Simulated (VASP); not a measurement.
A run of VASP 6.6.1 is set up as follows.

Contents of INCAR:

```
SYSTEM = HoAs3Pd
  ALGO = All
  EDIFF = 1E-7
  EDIFFG = -0.04
  ENCUT = 690
  GGA = PE
  GGA_COMPAT = .False.
  IBRION = 2
  ISEARCH = 1
  ISIF = 3
  ISMEAR = 0
  KPAR = 4
  LASPH = .True.
  LCHARG = .False.
  LMAXMIX = 6
  LREAL = .False.
  LWAVE = .False.
  NELM = 300
  NELMIN = 4
  NSW = 90
  PREC = Accurate
  SIGMA = 0.1
```

KPOINTS

```
k-points
0
Gamma
  4 4 4
  0 0 0
```

POSCAR

```
HoAs3Pd
1.0
    5.0188004200      0.0000000000      0.0000000000
    0.0000000000      5.0188004200      0.0000000000
    0.0000000000      0.0000000000      5.0188004200
Ho As Pd
1 3 1
Direct
    0.5000000000      0.5000000000      0.5000000000
    0.5000000000      0.0000000000      0.0000000000
    0.0000000000      0.5000000000      0.0000000000
    0.0000000000      0.0000000000      0.5000000000
    0.0000000000      0.0000000000      0.0000000000
```

Potentials or basis: VASP PAW PBE potentials, release 64 (Ho, As, Pd).

Launch:

```bash
$ cat potpaw_PBE.64/Ho/POTCAR potpaw_PBE.64/As/POTCAR potpaw_PBE.64/Pd/POTCAR > POTCAR
$ mpirun -np 4 vasp_std > vasp.out
```

(1) Predict the space group after relaxing (to 0.1 Å).

(2) Estimate the band gap on the k mesh.

(3) Predict the relaxed volume.

(4) Estimate the relaxed cell.

Answers

(1) Pm-3m (No. 221).

(2) zero (bands 23 and 24 overlap by 0.40 eV).

(3) 23.72 Å³/atom.

(4) a = 4.913 Å, b = 4.913 Å, c = 4.913 Å, α = 90.00°, β = 90.00°, γ = 90.00°.

Caveat: spin-orbit coupling is left out, which moves the levels of the heavy elements; semilocal functionals describe open f shells poorly, which spoils levels, moments and volumes.

The PBE cell relaxation behind this (5 atoms in its input) took 16 min of wall time on 4 MPI ranks of Intel Xeon Platinum 8375C (Ice Lake). The host was shared, so the time is rough.
